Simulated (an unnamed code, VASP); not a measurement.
## One calculation of Sb, two programs

```xyz
2
Lattice="2.1456 1.2388 3.6587 -2.1456 1.2388 3.6587 0.0000 -2.4775 3.6587" Properties=species:S:1:pos:R:3 pbc="T T T"
Sb    0.0000    0.0000    2.5897
Sb    0.0000    0.0000    8.3865
```

Alike in both runs: task single point; functional LDA; k mesh 4 × 4 × 4; occupations fermi-dirac, width 0.1 eV; no spin polarisation.

```csv
,VASP,unnamed code
version,VASP 6.6.1,unnamed code
potentials or method,"VASP PAW LDA potentials, release 64 (Sb), cutoff 520 eV","plane waves (420 eV) with PAW, scalar-relativistic"
valence electrons in the cell,10,30
```

The unnamed code gave:

- pressure (GPa): 0.1
- traceless stress, the component that is largest in VASP (GPa): -0.43

Question: Which values does VASP return?

Answer: Pressure (GPa): 0.4; traceless stress, the component that is largest in VASP (GPa): -0.48.

LDA's correlation is that of Perdew and Zunger in VASP and of Perdew and Wang (1992) in the unnamed code. VASP's potentials hold 10 valence electrons a cell and the unnamed code's 30, so a difference there can come from the potentials and not from the codes.

The k mesh is coarse, so the values compare programs but aren't converged. Spin-orbit coupling is off throughout.

Run times:

- unnamed code: 0.96 s of wall time on 2 threads of an Intel Xeon Platinum 8259CL (Skylake/Cascade Lake), started by `dft run input.yaml --threads 2 --pin off --max-ram 5120MiB --backend cpu --events-out ev --progress --plain --runs-dir out`.

Each time is that of a single run on a shared host, so it is rough. A time includes anything else that the run computed. The unnamed code was a development build. These times show the scale of the cost.
